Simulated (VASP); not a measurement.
Set up this calculation in VASP 6.6.1, as the native input.

```
Task                   : relaxation of cell and atoms
Functional             : PBE
Potentials or basis    : VASP PAW PBE potentials, release 64 (Hg, Se, Co)
Cutoff                 : 600 eV
k mesh                 : 5 × 5 × 5
Occupations            : fermi-dirac, width 0.0167 eV
Spin                   : no spin polarisation
Dipole correction      : no
Further INCAR settings : ALGO = Normal; EDIFF = 1e-06; IBRION = 2; EDIFFG = -0.01; NSW = 60; ISIF = 3
```

The structure of Co2HgSe2 lies in POSCAR:

```
Co2HgSe2
1.0
    0.0000000000      3.7440530000      0.0000000000
    3.7440530000      0.0000000000      0.0000000000
    1.8720260000      1.8720260000     -6.5668480000
Hg Se Co
1 2 2
Direct
    0.0000000000      0.0000000000      0.0000000000
    0.3537000000      0.3537000000      0.2926000000
    0.6463000000      0.6463000000      0.7074000000
    0.7500000000      0.2500000000      0.5000000000
    0.2500000000      0.7500000000      0.5000000000
```

The input as run:

INCAR

```
SYSTEM = Co2HgSe2
PREC = Accurate
ENCUT = 600
EDIFF = 1E-6
ISMEAR = -1
SIGMA = 0.0167
LREAL = .FALSE.
LASPH = .TRUE.
NELM = 60
ALGO = Normal
ISIF = 3
LWAVE = .FALSE.
LCHARG = .FALSE.
GGA = PE
IBRION = 2
NSW = 60
EDIFFG = -0.01
```

KPOINTS

```
regular mesh
0
G
  5 5 5
  0 0 0
```

Potentials or basis: VASP PAW PBE potentials, release 64 (Hg, Se, Co).

Launch:

```console
$ cat potpaw_PBE.64/Hg/POTCAR potpaw_PBE.64/Se/POTCAR potpaw_PBE.64/Co/POTCAR > POTCAR
$ mpirun -np 1 vasp_std > vasp.out
```

It gave:

```json
{
  "Relaxed volume": "22.87 Å³/atom",
  "Relaxed cell": "a = 3.636 Å, b = 3.636 Å, c = 9.020 Å, α = 78.37°, β = 78.37°, γ = 90.00°",
  "Space group after relaxing (to 0.1 Å)": "I4/mmm (No. 139)",
  "Energy gained by relaxing": "97.4 meV/atom",
  "Ionic steps": "17",
  "Pressure after relaxing": "0.1 GPa",
  "Largest force after relaxing": "0.006 eV/Å",
  "Band gap on the k mesh": "zero (bands 21 and 22 overlap by 1.12 eV)"
}
```

Caveat: the volume moved by over 15 % at a fixed basis, so the end points are rough; spin-orbit coupling is left out, which moves the levels of the heavy elements; the run has no spin polarisation.

Run time: 8 min on 1 thread of Intel(R) Xeon(R) 6975P-C (Granite Rapids), on a shared host, peak memory 0.27 GiB.
